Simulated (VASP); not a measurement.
The system is NaTmI4.

```
Na Tm I
1.0
     3.78247    0.00000    0.00000
     0.00000    3.78247    0.00000
     0.00000    0.00000   14.25353
Na Tm I
1 1 4
Direct
  0.00000 0.00000 0.50000
  0.00000 0.00000 0.00000
  0.50000 0.50000 0.36453
  0.50000 0.50000 0.86434
  0.50000 0.50000 0.13566
  0.50000 0.50000 0.63547
```

The cell was built from a structure type or drawn by symmetry, and may not be a known phase.

- Program: VASP 6.6.1
- Task: relaxation of cell and atoms
- Functional: PBE
- Potentials or basis: VASP PAW PBE potentials, release 64 (Na_pv, Tm_3, I), 4f in core
- Cutoff: 500 eV
- k mesh: 4 × 4 × 2
- Occupations: gaussian, width 0.1 eV
- Spin: no spin polarisation

At the start: pressure 1.8 GPa; volume 33.99 Å³/atom.

Question: How do energy, volume and symmetry change on relaxing?

Answer: Over 13 steps the energy falls by 130.2 meV/atom and the volume is 38.35 Å³/atom (+12.8 %); space group P4/mmm (No. 123, to 0.1 Å) before and after.

The path:
| step | energy change (eV) | largest force (eV/Å) | pressure (GPa) | volume (Å³) |
| --- | --- | --- | --- | --- |
| 1 | 0.0000 | 1.4086 | 1.76 | 203.93 |
| 2 | -0.4103 | 1.0901 | 0.02 | 214.99 |
| 3 | -0.5586 | 0.9576 | -1.02 | 225.87 |
| 4 | -0.5722 | 0.9451 | -1.22 | 229.01 |
| 5 | -0.7146 | 0.4721 | 0.11 | 220.94 |
| 6 | -0.7276 | 0.2390 | 0.74 | 217.82 |
| 7 | -0.7576 | 0.0684 | 0.44 | 222.36 |
| 8 | -0.7662 | 0.1010 | 0.20 | 226.67 |
| 9 | -0.7780 | 0.0665 | -0.18 | 230.97 |
| 10 | -0.7781 | 0.0785 | -0.20 | 231.29 |
| 11 | -0.7806 | 0.0517 | 0.06 | 229.78 |
| 12 | -0.7806 | 0.0545 | 0.03 | 229.94 |
| 13 | -0.7813 | 0.0301 | 0.06 | 230.13 |

Final structure:
```yaml
crystal:
  lattice:
    - [3.75109, 0.00000, 0.00000]
    - [0.00000, 3.75109, 0.00000]
    - [0.00000, 0.00000, 16.35514]
  atoms:
    - { symbol: Na, position: [0.00000, 0.00000, 0.50000] }
    - { symbol: Tm, position: [0.00000, 0.00000, 0.00000] }
    - { symbol: I, position: [0.50000, 0.50000, 0.37320] }
    - { symbol: I, position: [0.50000, 0.50000, 0.88820] }
    - { symbol: I, position: [0.50000, 0.50000, 0.11180] }
    - { symbol: I, position: [0.50000, 0.50000, 0.62680] }
```

Caveat: the k points lie up to 0.42 Å⁻¹ apart in the final cell; the run has no spin polarisation.

Run time: the PBE cell relaxation behind this (6 atoms in its input) took 6.8 min of wall time on one MPI rank of Intel Xeon 6975P-C (Granite Rapids). Launch command: `mpirun -np 1 vasp_std > vasp.out`. The host was shared with other jobs, which can slow a run.
